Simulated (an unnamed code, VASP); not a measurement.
## One calculation of GaSb, two programs

```
Ga Sb
1.0
     0.00000    3.05900    3.05900
     3.05900    0.00000    3.05900
     3.05900    3.05900    0.00000
Ga Sb
1 1
Direct
  0.00054 0.00332 0.00722
  0.25900 0.23198 0.24782
```

Alike in both runs: task single point; functional PBE; k mesh 4 × 4 × 4; no spin polarisation.

|  | VASP | unnamed code |
| --- | --- | --- |
| version | VASP 6.6.1 | unnamed code |
| potentials or method | VASP PAW PBE potentials, release 64 (Ga_d, Sb), cutoff 520 eV | plane waves, PAW |
| occupations | methfessel-paxton of order 1, width 0.02 eV | cold, width 0.02 eV |
| valence electrons in the cell | 18 | 28 |

|  | VASP | unnamed code | unnamed code less VASP |
| --- | --- | --- | --- |
| pressure (GPa) | 3.4 | 3.3 | -0.10 |
| traceless stress, the component that is largest in VASP (GPa) | 2.10 | 2.07 | -0.026 |
| rms of the force components (eV/Å) | 0.459 | 0.454 | -0.0051 |

Atom by atom the forces differ by 0.005 eV/Å (rms over components). VASP's potentials hold 18 valence electrons a cell and the unnamed code's 28, so a difference there can come from the potentials and not from the codes. The unnamed code's warnings: stress scf threshold loose.

The k mesh is coarse, so the values compare programs but aren't converged. Neither program's run includes spin-orbit coupling.
